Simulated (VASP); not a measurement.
Here is a VASP 6.6.1 calculation.

Contents of INCAR:

```
PREC     = Accurate       # precision mode
ENCUT    = 520            # plane-wave cutoff, eV
EDIFF    = 1E-6           # SCF threshold, eV
ISMEAR   = 0              # smearing method
SIGMA    = 0.05           # smearing width, eV
LREAL    = Auto         
LASPH    = True           # aspherical terms in the spheres
NELM     = 80             # most SCF steps
ALGO     = Normal         # electronic algorithm
ISIF     = 2              # what is computed and relaxed
LWAVE    = False          # write WAVECAR
LCHARG   = False          # write CHGCAR
GGA      = PE             # functional
NBANDS   = 70             # bands
```

KPOINTS

```
regular mesh
0
Gamma
  3 3 3
```

Contents of POSCAR:

```
Al32H
1.0
    8.1000000000      0.0000000000      0.0000000000
    0.0000000000      8.1000000000      0.0000000000
    0.0000000000      0.0000000000      8.1000000000
Al H
32 1
Direct
    0.5011949383     -0.0002619753     -0.0018122222
    0.7483992593      0.2506883951     -0.0018092593
    0.7515437037      0.0016823457      0.2493675309
   -0.0016290123     -0.0012098765     -0.0014171605
    0.2512201235      0.2516391358     -0.0014180247
    0.4995137037      0.4999300000     -0.0025253086
    0.7500818519      0.7504981481     -0.0025256790
    0.2703022222     -0.0202900000      0.2578028395
    0.4980430864      0.2487508642      0.2493677778
    0.7439954321      0.5060159259      0.2490501235
    0.5037081481     -0.0006464198      0.5030683951
    0.7458844444      0.2510749383      0.5030717284
    0.7513277778      0.0007230864      0.7489969136
   -0.0006771605      0.5016117284     -0.0018106173
    0.2502730864      0.7488160494     -0.0018108642
   -0.0207333333      0.2707456790      0.2578177778
    0.2483283951      0.4984646914      0.2493669136
    0.5055916049      0.7444198765      0.2490487654
    0.0015733333      0.0019933333      0.4991504938
    0.2480185185      0.2484386420      0.4991517284
    0.4985881481      0.4990072840      0.5003539506
    0.7510038272      0.7514228395      0.5003553086
    0.2503700000     -0.0003592593      0.7514471605
    0.4982659259      0.2497038272      0.7489980247
    0.7493170370      0.5006938272      0.7497703704
    0.0012598765      0.7519653086      0.2493683951
   -0.0010638272      0.5041271605      0.5030730864
    0.2506576543      0.7463033333      0.5030669136
   -0.0007718519      0.2507825926      0.7514524691
    0.2492887654      0.4986844444      0.7489967901
    0.5002817284      0.7497290123      0.7497667901
    0.0003080247      0.7517464198      0.7489981481
    0.1247530864      0.1251972840      0.1843276543
```

Potentials or basis: VASP PAW PBE potentials, release 64 (Al, H).

Command:

```bash
$ cat potpaw_PBE.64/Al/POTCAR potpaw_PBE.64/H/POTCAR > POTCAR
$ mpirun -np 1 vasp_std > vasp.out
```

Q: What does it give for the largest force?

A: 0.496 eV/Å.

Q: What does it give for the pressure?

A: 0.6 GPa.

Stress tensor (GPa, compression positive):
```
 0.70 -0.50  0.00
-0.50  0.70  0.00
 0.00  0.00  0.34
```

The PBE single point behind this (33 atoms in its input) took 11 min on one MPI rank of virtual AMD Turin. The host was shared, so the time is rough.
